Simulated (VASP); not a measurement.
Input of a VASP 6.6.1 run:

The input INCAR:

```
SYSTEM = Hf4Si4O15
PREC = Accurate ; ENCUT = 520
EDIFF = 1E-6 ; ISMEAR = -1
SIGMA = 0.01 ; LREAL = .FALSE.
LASPH = .TRUE. ; NELM = 120
ALGO = Normal ; ISIF = 2
LWAVE = .FALSE. ; LCHARG = .FALSE.
GGA = PE ; NBANDS = 90
NELECT = 144.0 ; GGA_COMPAT = .FALSE.
```

File KPOINTS:

```
regular mesh
0
G
  1 1 1
  0 0 0
```

The input POSCAR:

```
Hf4Si4O15
1.0
    6.6465279200      0.0000000000      0.0000000000
    0.0000000000      6.6465279200      0.0000000000
    0.0000000000      0.0000000000      6.0147349600
Hf Si O
4 4 15
Direct
    0.0212771242      0.0004185644     -0.0042873045
    0.5064167398      0.5003848686      0.5192719248
    0.0009009215      0.5004199245      0.2463177530
    0.5095946396      0.0003925358      0.7530567897
   -0.1150853512      0.5003982591      0.8284935302
    0.5182364449      0.0003770390      0.2529802244
    0.0088572561      0.0003994567      0.5022108239
    0.4633899138      0.5003812577     -0.0078969398
    0.0103830151      0.8021795837      0.3372203453
    0.4475175664      0.3179976110      0.8109908471
    0.6998229837      0.0003860662      0.0691001354
    0.3238647345      0.0003681621      0.0865314937
    0.8128979619      0.5003783991      0.5707217397
    0.0103661642      0.1985665322      0.3371322284
    0.4475499142      0.6827576826      0.8109762163
    0.3202104957      0.5003880282      0.2165787867
    0.8205291643      0.0004184139      0.6762444276
    0.0118108283      0.6877142555      0.9211993607
    0.5239908779      0.1955455564      0.4218834274
    0.0118364056      0.3130924936      0.9211488182
    0.5240184111      0.8052159059      0.4218998870
    0.1998860181      0.0004032180      0.6704553113
    0.7094824631      0.5003802045      0.0543014783
```

Potentials or basis: VASP PAW PBE potentials, release 64 (Hf_pv, Si, O).

Launch:

```sh
$ cat potpaw_PBE.64/Hf_pv/POTCAR potpaw_PBE.64/Si/POTCAR potpaw_PBE.64/O/POTCAR > POTCAR
$ mpirun -np 1 vasp_gam > vasp.out
```

**Question.** Estimate the largest force.

**Answer.** 0.209 eV/Å.

Forces on the atoms (eV/Å):
```
Hf   0.037  0.000 -0.052
Hf   0.059 -0.001  0.049
Hf   0.016 -0.001 -0.070
Hf  -0.053  0.000 -0.007
Si  -0.024  0.001  0.000
Si  -0.010  0.000  0.014
Si   0.007  0.001 -0.007
Si  -0.023  0.000  0.039
O   -0.003 -0.154 -0.098
O    0.055 -0.122 -0.143
O    0.118  0.000 -0.125
O   -0.158  0.000 -0.118
O   -0.108  0.000 -0.124
O   -0.003  0.154 -0.097
O    0.054  0.123 -0.143
O   -0.094  0.000  0.134
O   -0.151  0.000  0.117
O    0.025  0.172  0.114
O   -0.007  0.138  0.106
O    0.026 -0.173  0.115
O   -0.007 -0.138  0.105
O    0.148  0.000  0.126
O    0.095  0.000  0.066
```

Caveat: the k points lie up to 1.04 Å⁻¹ apart, too coarse for converged energies, forces and pressures; the cell carries a net charge on a neutralising background, which shifts energy and pressure.

Timing: the PBE single point behind this (23 atoms in its input) took 49 s on one MPI rank of Intel Xeon 8481C. The host was shared with other jobs, which can slow a run.
